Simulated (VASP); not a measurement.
# H3W8C9 in VASP: notebook, part 2 of 2

VASP 6.6.1. The steps go on from the part before.

## Step 3: Single point, LDA

INCAR reads:

```
  PREC = Accurate
  ENCUT = 520
  EDIFF = 1E-6
  ISMEAR = 0
  SIGMA = 0.1
  LREAL = Auto
  LASPH = True
  NELM = 80
  ALGO = Normal
  ISIF = 2
  LWAVE = False
  LCHARG = False
  GGA = CA
  NBANDS = 92
```

KPOINTS reads:

```
regular mesh
0
Gamma
  4 5 1
```

POSCAR reads:

```
H3W8C9
1.0
    5.7156600000      0.0000000000      0.0000000000
    0.0000000000      5.6104000000      0.0000000000
    0.0000000000      0.0000000000     16.1249220000
W C H
8 9 3
Direct
    0.0000000000      0.0000000000      0.0620158039
    0.2490095632     -0.0007924569      0.2072212814
    0.0000000000      0.5000000000      0.0620158039
    0.2563184304      0.5032954870      0.2137091268
    0.5000000000      0.0000000000      0.0620158039
    0.7520779752      0.0006256238      0.2098187514
    0.5000000000      0.5000000000      0.0620158039
    0.7513924901      0.4987979467      0.2116789154
    0.0146954158      0.2506143947      0.1513351196
    0.2063728423      0.2447381648      0.3097345835
   -0.0052578355      0.7476024882      0.1596885244
    0.3446004486      0.8053937331      0.3283642550
    0.5088976601      0.2524884144      0.1599455799
    0.9784073930      0.2467613717      0.2783723853
    0.4942167659      0.7496581349      0.1521625965
    0.5481260257      0.7578074647      0.2818942008
    0.3099977955      0.0584430700      0.3673112341
    0.2578263928     -0.3415104092      0.3624103732
    0.4842515125      0.1176589904      0.3882725138
    0.1970397119      0.0383562669      0.4222446471
```

Potentials or basis: VASP PAW LDA potentials, release 64 (W_sv, C, H).

On the command line:

```console
$ cat potpaw_LDA.64/W_sv/POTCAR potpaw_LDA.64/C/POTCAR potpaw_LDA.64/H/POTCAR > POTCAR
$ mpirun -np 1 vasp_std > vasp.out
```

OUTCAR:

```text
PREC = Accurate
   ENCUT = 520
   EDIFF = 1E-6
   ISMEAR = 0
   LREAL = Auto
   LASPH = True
   NELM = 80
   ISIF = 2
   GGA = CA

 ion  position               nearest neighbor table
   1  0.000  0.000  0.062-   9 2.01  11 2.12   2 2.74   6 2.77   3 2.81   3 2.81   5 2.86   5 2.86

   2  0.249  0.999  0.207-   9 2.14  10 2.17  11 2.17  15 2.17  13 2.19  12 2.30  14 2.37  16 2.49
                            17 2.63   1 2.74   5 2.75   4 2.78   4 2.83   6 2.84   6 2.88
   3  0.000  0.500  0.062-   9 2.01  11 2.10   8 2.80   1 2.81   1 2.81   4 2.85   7 2.86   7 2.86

   4  0.256  0.503  0.214-  10 2.14  15 2.18  13 2.19  11 2.21   9 2.22  14 2.38  16 2.46  12 2.56
                             2 2.78   7 2.81   8 2.83   2 2.83   3 2.85   8 2.89
   5  0.500  0.000  0.062-  15 2.02  13 2.12   2 2.75   6 2.78   7 2.81   7 2.81   1 2.86   1 2.86

   6  0.752  0.001  0.210-  16 2.14  13 2.14  11 2.14  14 2.19  15 2.24   9 2.26   1 2.77   5 2.78
                             8 2.80   8 2.82   2 2.84   2 2.88
   7  0.500  0.500  0.062-  15 2.02  13 2.10   5 2.81   5 2.81   8 2.81   4 2.81   3 2.86   3 2.86

   8  0.751  0.499  0.212-  13 2.13  11 2.14  16 2.18  14 2.20  15 2.25   9 2.27   6 2.80   3 2.80
                             7 2.81   6 2.82   4 2.83   4 2.89
   9  0.015  0.251  0.151-   3 2.01   1 2.01  14 2.06   2 2.14   4 2.22   6 2.26   8 2.27
  10  0.206  0.245  0.310-  14 1.40  17 1.52   4 2.14   2 2.17
  11  0.995  0.748  0.160-   3 2.10   1 2.12   8 2.14   6 2.14   2 2.17   4 2.21
  12  0.345  0.805  0.328-  18 1.11  16 1.41  17 1.56   2 2.30   4 2.56
  13  0.509  0.252  0.160-   7 2.10   5 2.12   8 2.13   6 2.14   2 2.19   4 2.19
  14  0.978  0.247  0.278-  10 1.40   9 2.06   6 2.19   8 2.20   2 2.37   4 2.38
  15  0.494  0.750  0.152-   7 2.02   5 2.02   2 2.17   4 2.18   6 2.24   8 2.25
  16  0.548  0.758  0.282-  12 1.41   6 2.14   8 2.18   4 2.46   2 2.49
  17  0.310  0.058  0.367-  20 1.10  19 1.10  10 1.52  12 1.56   2 2.63
  18  0.258  0.658  0.362-  12 1.11
  19  0.484  0.118  0.388-  17 1.10
  20  0.197  0.038  0.422-  17 1.10

  LATTYP: Found a simple orthorhombic cell.
 ALAT       =     5.6104000000
 B/A-ratio  =     1.0187615856
 C/A-ratio  =     2.8741127192

  Lattice vectors:

 A1 = (   0.0000000000,  -5.6104000000,   0.0000000000)
 A2 = (   5.7156600000,   0.0000000000,   0.0000000000)
 A3 = (   0.0000000000,   0.0000000000,  16.1249220000)

Analysis of symmetry for initial positions (statically):
[... 182 lines left out ...]
 maximum number of plane-waves:     13975
 NGX is ok and might be reduce to    48

 number of electron     150.9999977 magnetization

 Free energy of the ion-electron system (eV)
  ---------------------------------------------------
  ext. energy  EPLUGINS =         0.00000000
  ---------------------------------------------------
  free energy    TOTEN  =      -198.70466997 eV

  energy without entropy =     -198.66474509  energy(sigma->0) =     -198.68470753

 E-fermi :   1.1442     XC(G=0):  -6.2047

 val. band max:        1.1277221374   @ k =   0.5000   0.4000   0.0000
 cond. band min:       1.1466468327   @ k =   0.2500   0.0000   0.0000
 fundamental gap:      0.0189246953
 Fermi energy:         1.1442483562

 k-point     1 :       0.0000    0.0000    0.0000
  band No.  band energies     occupation
      1     -73.1793      2.00000
      2     -72.9710      2.00000
      3     -72.9525      2.00000
      4     -72.8237      2.00000
      5     -72.7343      2.00000
      6     -72.6692      2.00000
[... 979 lines left out ...]
     86       2.3202      0.00000
     87       2.8220      0.00000
 [bands above 87 left out]

------------------------ aborting loop because EDIFF is reached ----------------------------------------

  FORCE on cell =-STRESS in cart. coord.  units (eV):
  Direction    XX          YY          ZZ          XY          YZ          ZX
  --------------------------------------------------------------------------------------
  -------------------------------------------------------------------------------------
  Total      -13.7759643     -4.1014236      1.6043124      1.6269772      0.0327269      0.0572503
  in kB      -42.6849478    -12.7082976      4.9709763      5.0412033      0.1014045      0.1773904
  external PRESSURE =     -16.8074231 kB  Pullay stress =       0.0000000 kB

 VOLUME and BASIS-vectors are now :
 -----------------------------------------------------------------------------
  energy-cutoff  :      520.00
  volume of cell :      517.08
      direct lattice vectors                 reciprocal lattice vectors
     5.715660000  0.000000000  0.000000000     0.174957923  0.000000000  0.000000000
     0.000000000  5.610400000  0.000000000     0.000000000  0.178240411  0.000000000
     0.000000000  0.000000000 16.124922000     0.000000000  0.000000000  0.062015804

 POSITION                                       TOTAL-FORCE (eV/Angst)
 -----------------------------------------------------------------------------------
      0.00000      0.00000      1.00000        -0.021524     -0.518230     -0.411251
      1.42325      5.60595      3.34143        -0.003760     -0.026212      0.041990
      0.00000      2.80520      1.00000         0.013204      0.553267     -0.127553
      1.46503      2.82369      3.44604        -0.004904      0.030417      0.053097
      2.85783      0.00000      1.00000         0.003487      0.422859     -0.182817
      4.29862      0.00351      3.38331        -0.008099     -0.004609      0.074176
[... 12 lines left out ...]
      2.76782      0.66011      6.26086         0.052316      0.012557      0.019627
      1.12621      0.21519      6.80866        -0.032782      0.002102      0.044322
 -----------------------------------------------------------------------------------
    total drift:                                0.000716     -0.000322      0.017482

  FREE ENERGIE OF THE ION-ELECTRON SYSTEM (eV)
  ---------------------------------------------------
  free  energy   TOTEN  =      -198.7046699669 eV

  energy  without entropy=     -198.6647450859  energy(sigma->0) =     -198.68470753
```

It took 26 min on 1 thread of Intel Xeon Platinum 8375C at 2.90GHz (Ice Lake), shared host; peak memory 0.6 GiB.

What came out:

| Property | Result |
| --- | --- |
| Free energy | -198.7047 eV |
| Largest force | 0.662 eV/Å |
| Band gap on the k mesh | zero (an odd number of electrons rules out a gap without spin polarisation) |

Forces on the atoms (eV/Å):
```
W   -0.022 -0.518 -0.411
W   -0.004 -0.026  0.042
W    0.013  0.553 -0.128
W   -0.005  0.030  0.053
W    0.003  0.423 -0.183
W   -0.008 -0.005  0.074
W   -0.015 -0.459  0.133
W    0.001  0.006  0.080
C   -0.008  0.004  0.034
C    0.040  0.037  0.104
C    0.014 -0.007  0.006
C    0.001  0.001  0.046
C    0.000 -0.003 -0.003
C   -0.037  0.001  0.039
C    0.005 -0.005  0.033
C    0.040 -0.021  0.006
C   -0.011  0.010 -0.007
H   -0.030 -0.037  0.018
H    0.052  0.013  0.020
H   -0.033  0.002  0.044
```

Levels at points of the mesh, in eV from the Fermi level:
| k point | band 74 | band 75 | band 76 | band 77 | band 78 | band 79 |
| --- | --- | --- | --- | --- | --- | --- |
| (0.00, 0.00, 0.00) | -0.22 | -0.10 | 0.44 | 0.48 | 0.61 | 1.26 |
| (0.50, 0.00, 0.00) | -0.26 | -0.22 | -0.22 | 0.14 | 0.44 | 0.87 |

Caveat: there is no dipole correction, which matters where the two faces differ; spin-orbit coupling is left out, which moves the levels of the heavy elements; an odd number of electrons without spin polarisation forces a metal; a magnetic or distorted state may lie lower.
